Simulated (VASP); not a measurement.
# Be2C (Fm-3m) in VASP: phonons with r2SCAN

Aim: the phonons of Be2C with r2SCAN.

Everything below comes from runs of VASP 6.6.1. Logs are shortened: lines on timing, memory, paths and dates and some standing lists are left out, and cuts for length are marked.

## (1) The cell of the first run

The structure is cubic, space group Fm-3m (No. 225). The conventional cell has a = 4.321 Å, b = 4.321 Å, c = 4.321 Å, α = 90.00°, β = 90.00°, γ = 90.00°. Be (site symmetry -43m) has 4 C at 1.87 Å and 6 Be at 2.16 Å within 2.5 Å. Within 2.5 Å of C (site symmetry m-3m) lie 8 Be at 1.87 Å.

## (2) Phonons, r2SCAN

INCAR reads:

```
PREC     = Accurate       # precision mode
ENCUT    = 660            # plane-wave cutoff, eV
EDIFF    = 1E-8           # SCF threshold, eV
ISMEAR   = 0              # smearing method
SIGMA    = 0.01           # smearing width, eV
LREAL    = F              # projectors in reciprocal space
LASPH    = T              # aspherical terms in the spheres
NELM     = 120            # most SCF steps
ALGO     = Normal         # electronic algorithm
ISIF     = 2              # what is computed and relaxed
LWAVE    = F              # write WAVECAR
LCHARG   = T              # write CHGCAR
METAGGA  = R2SCAN         # meta-GGA
LMIXTAU  = T            
NBANDS   = 11             # bands
IBRION   = 6              # ionic algorithm
NFREE    = 2            
POTIM    = 0.015          # step
NSW      = 1              # ionic steps
GGA_COMPAT= F
```

KPOINTS reads:

```
Automatic mesh
0
Gamma
  8 8 8
```

POSCAR reads:

```
Be2C
1.0
    0.0000000000      2.1604635221      2.1604635221
    2.1604635221      0.0000000000      2.1604635221
    2.1604635221      2.1604635221      0.0000000000
Be C
2 1
Direct
    0.2500000000      0.2500000000      0.2500000000
    0.7500000000      0.7500000000      0.7500000000
    0.0000000000      0.0000000000      0.0000000000
```

Potentials or basis: VASP PAW PBE potentials, release 64 (Be, C).

Command:

```sh
cat potpaw_PBE.64/Be/POTCAR potpaw_PBE.64/C/POTCAR > POTCAR
mpirun -np 1 vasp_std > vasp.out
```

OUTCAR:

```text
PREC = Accurate
   ENCUT = 660
   EDIFF = 1E-8
   ISMEAR = 0
   LREAL = F
   LASPH = T
   NELM = 120
   ISIF = 2
   METAGGA = R2SCAN
   IBRION = 6
   NFREE = 2
   POTIM = 0.015
   NSW = 1

 ion  position               nearest neighbor table
   1  0.250  0.250  0.250-   3 1.87   3 1.87   3 1.87   3 1.87   2 2.16   2 2.16   2 2.16   2 2.16
                             2 2.16   2 2.16
   2  0.750  0.750  0.750-   3 1.87   3 1.87   3 1.87   3 1.87   1 2.16   1 2.16   1 2.16   1 2.16
                             1 2.16   1 2.16
   3  0.000  0.000  0.000-   2 1.87   2 1.87   2 1.87   1 1.87   1 1.87   1 1.87   2 1.87   1 1.87

  LATTYP: Found a face centered cubic cell.
 ALAT       =     4.3209270442

  Lattice vectors:

 A1 = (   0.0000000000,   2.1604635221,   2.1604635221)
 A2 = (   2.1604635221,   0.0000000000,   2.1604635221)
 A3 = (   2.1604635221,   2.1604635221,   0.0000000000)

Analysis of symmetry for initial positions (statically):
=====================================================================
 Subroutine PRICEL returns:
 Original cell was already a primitive cell.

 Routine SETGRP: Setting up the symmetry group for a
 face centered cubic supercell.

 Subroutine GETGRP returns: Found 48 space group operations
 (whereof 48 operations were pure point group operations)
 out of a pool of 48 trial point group operations.

The static configuration has the point symmetry O_h .

Analysis of symmetry for dynamics (positions and initial velocities):
=====================================================================
 Subroutine PRICEL returns:
 Original cell was already a primitive cell.

 Routine SETGRP: Setting up the symmetry group for a
 face centered cubic supercell.

 Subroutine GETGRP returns: Found 48 space group operations
 (whereof 48 operations were pure point group operations)
 out of a pool of 48 trial point group operations.

The dynamic configuration has the point symmetry O_h .

 Subroutine INISYM returns: Found 48 space group operations
 (whereof 48 operations are pure point group operations),
 and found     1 'primitive' translations

----------------------------------------------------------------------------------------

                                     Primitive cell

  volume of cell :      20.1684

  direct lattice vectors                    reciprocal lattice vectors
     0.000000000  2.160463522  2.160463522    -0.231431818  0.231431818  0.231431818
     2.160463522  0.000000000  2.160463522     0.231431818 -0.231431818  0.231431818
     2.160463522  2.160463522  0.000000000     0.231431818  0.231431818 -0.231431818

  length of vectors
     3.055356814  3.055356814  3.055356814     0.400851667  0.400851667  0.400851667

  position of ions in fractional coordinates (direct lattice)
     0.250000000  0.250000000  0.250000000
     0.750000000  0.750000000  0.750000000
     0.000000000  0.000000000  0.000000000

  ion indices of the primitive-cell ions
   primitive index   ion index
                 1           1
                 2           2
                 3           3

----------------------------------------------------------------------------------------

 KPOINTS: Automatic mesh

Automatic generation of k-mesh.
 Grid dimensions read from file:
 generate k-points for:    8    8    8

 Generating k-lattice:

  Cartesian coordinates                     Fractional coordinates (reciprocal lattice)
    -0.028928977  0.028928977  0.028928977     0.125000000  0.000000000  0.000000000
[... 71 lines left out ...]
   NUPDOWN=      -1.0000    fix difference up-down
   EMIN   =  10.00;   EMAX   =-10.00  energy-range for DOS
   EFERMI =   0.00;   METHOD = LEGACY
   ISMEAR =     0;   SIGMA  =   0.01  broadening in eV -4-tet -1-fermi 0-gaus
   EFERMI_NEDOS =   21; number of points for ismear=-14 and -15
   IALGO  =     38    algorithm
   IMIX   =      4    mixing-type and parameters
     AMIX     =   0.40;   BMIX     =  1.00
     AMIX_MAG =   1.60;   BMIX_MAG =  1.00
  volume/ion in A,a.u.               =       6.72        45.37
  Fermi-wavevector in a.u.,A,eV,Ry     =   1.202859  2.273073 19.685843  1.446869
  Thomas-Fermi vector in A             =   2.338628
   LORBIT       =      0    0 simple, 1 ext, 2 COOP (PROOUT), +10 PAW based schemes
   METAGGA = R2SCAN    functional components
   LHFCALC =     F    Hartree Fock is set to
   AEXX    =    0.0000 exact exchange contribution
   IVDW    =     0    specifies the selected vdW correction
   LEPSILON=     F    determine dielectric tensor
   LRPA    =     F    only Hartree local field effects (RPA)
 finite differences with symmetry
 non-spin polarized calculation
 Gauss-broadening in eV      SIGMA  =   0.01
  energy-cutoff  :      660.00
  volume of cell :       20.17
 maximum number of plane-waves:       791
 NGX is ok and might be reduce to    28

--------------------------------------- Ionic step        1  -------------------------------------------

 number of electron       8.0000000 magnetization

 Free energy of the ion-electron system (eV)
  ---------------------------------------------------
  ext. energy  EPLUGINS =         0.00000000
  ---------------------------------------------------
  free energy    TOTEN  =       -19.47549079 eV

  energy without entropy =      -19.47549079  energy(sigma->0) =      -19.47549079

------------------------ aborting loop because EDIFF is reached ----------------------------------------

  FORCE on cell =-STRESS in cart. coord.  units (eV):
  Direction    XX          YY          ZZ          XY          YZ          ZX
  --------------------------------------------------------------------------------------
  -------------------------------------------------------------------------------------
  Total        0.0990890      0.0990890      0.0990890      0.0000000      0.0000000     -0.0000000
  in kB        7.8716436      7.8716436      7.8716436      0.0000000      0.0000000     -0.0000000
  external PRESSURE =       7.8716436 kB  Pullay stress =       0.0000000 kB
[... 135 lines left out ...]
--------------------------------------- Ionic step        5  -------------------------------------------

 number of electron       8.0000000 magnetization

 Free energy of the ion-electron system (eV)
  ---------------------------------------------------
  ext. energy  EPLUGINS =         0.00000000
  ---------------------------------------------------
  free energy    TOTEN  =       -19.47428040 eV

  energy without entropy =      -19.47428040  energy(sigma->0) =      -19.47428040

 E-fermi :   7.8318     XC(G=0): -12.0468

 val. band max:        7.7710808218   @ k =   0.0000   0.0000   0.0000
 cond. band min:       9.2952770743   @ k =   0.5000   0.5000   0.0000
 fundamental gap:      1.5241962524
 Fermi energy:         7.8318216618

 k-point     1 :       0.0000    0.0000    0.0000
  band No.  band energies     occupation
      1      -8.2090      2.00000
      2       7.7666      2.00000
      3       7.7666      2.00000
      4       7.7711      2.00000
      5      12.3990      0.00000
      6      12.4027      0.00000
      7      12.4027      0.00000
      8      15.2335      0.00000
      9      22.1957      0.00000
     10      22.1969      0.00000
     11      22.1969      0.00000
[... 309 lines left out ...]
 k-point    24 :      -0.3750    0.2500    0.1250
  band No.  band energies     occupation
      1      -4.7619      2.00000
      2      -0.6164      2.00000
      3       3.4458      2.00000
      4       4.2487      2.00000
      5      13.4717      0.00000
      6      14.9732      0.00000
      7      18.3928      0.00000
      8      19.3233      0.00000
      9      20.8589      0.00000
     10      22.6788      0.00000
     11      26.6954      0.00000

 [... further k-points ...]

------------------------ aborting loop because EDIFF is reached ----------------------------------------

  FORCE on cell =-STRESS in cart. coord.  units (eV):
  Direction    XX          YY          ZZ          XY          YZ          ZX
  --------------------------------------------------------------------------------------
  -------------------------------------------------------------------------------------
  Total        0.1033504      0.1023188      0.1023188      0.0000000     -0.0000000      0.0000000
  in kB        8.2101657      8.1282179      8.1282179      0.0000000     -0.0000000      0.0000000
  external PRESSURE =       8.1555339 kB  Pullay stress =       0.0000000 kB
[... 18 lines left out ...]
  FREE ENERGIE OF THE ION-ELECTRON SYSTEM (eV)
  ---------------------------------------------------
  free  energy   TOTEN  =       -19.4742804017 eV

  energy  without entropy=      -19.4742804017  energy(sigma->0) =      -19.47428040

 INTERNAL STRAIN TENSORS FROM DISPLACED ATOMS
 ============================================

 INTERNAL STRAIN TENSOR FOR ION    1 for displacements in x,y,z  (eV/Angst):
          X           Y           Z          XY          YZ          ZX
  --------------------------------------------------------------------------------
  x     0.00000     0.00000     0.00000     0.00000     2.47911     0.00000
  y     0.00000    -0.00000     0.00000     0.00000     0.00000     2.47911
  z     0.00000     0.00000    -0.00000     2.47911     0.00000     0.00000

 INTERNAL STRAIN TENSOR FOR ION    3 for displacements in x,y,z  (eV/Angst):
          X           Y           Z          XY          YZ          ZX
  --------------------------------------------------------------------------------
  x     0.00000     0.00000     0.00000     0.00000     0.00000     0.00000
  y     0.00000     0.00000     0.00000     0.00000     0.00000     0.00000
  z     0.00000     0.00000     0.00000     0.00000     0.00000     0.00000

 Eigenvectors and eigenvalues of the dynamical matrix
 ----------------------------------------------------

   1 f  =   21.279948 THz   133.705856 2PiTHz  709.822658 cm-1    88.006754 meV
             X         Y         Z           dx          dy          dz
      1.080232  1.080232  1.080232     0.206972    0.605209    0.301470
      3.240695  3.240695  3.240695    -0.206972   -0.605209   -0.301470
      0.000000  0.000000  0.000000     0.000000   -0.000000    0.000000
[... 43 lines left out ...]
   9 f/i=    0.000234 THz     0.001472 2PiTHz    0.007813 cm-1     0.000969 meV
             X         Y         Z           dx          dy          dz
      1.080232  1.080232  1.080232    -0.547111   -0.027187    0.000000
      3.240695  3.240695  3.240695    -0.547111   -0.027187   -0.000000
      0.000000  0.000000  0.000000    -0.631567   -0.031384    0.000000

 ELASTIC MODULI CONTR FROM IONIC RELAXATION (kBar)
 Direction    XX          YY          ZZ          XY          YZ          ZX
 --------------------------------------------------------------------------------
 XX          -0.0000     -0.0000     -0.0000     -0.0000     -0.0000     -0.0000
 YY          -0.0000     -0.0000     -0.0000     -0.0000     -0.0000      0.0000
 ZZ          -0.0000     -0.0000     -0.0000      0.0000     -0.0000     -0.0000
 XY          -0.0000     -0.0000      0.0000    -58.4726      0.0000      0.0000
 YZ          -0.0000     -0.0000     -0.0000      0.0000    -58.4726     -0.0000
 ZX          -0.0000      0.0000     -0.0000      0.0000     -0.0000    -58.4726
 --------------------------------------------------------------------------------
```

Run time: 3.2 min. Hardware: 1 thread of Intel Xeon 6975P-C (Granite Rapids), shared host; peak memory 0.18 GiB.

Results:

- Highest phonon frequency at Γ: 710 cm⁻¹

Phonon frequencies in cm⁻¹ (negative: imaginary):
```csv
q point,frequencies
"(0.000, 0.000, 0.000)",0 0 0 637 637 637 710 710 710
```

Caveat: the PAW data sets were made with another functional, which shifts forces and pressure a little.
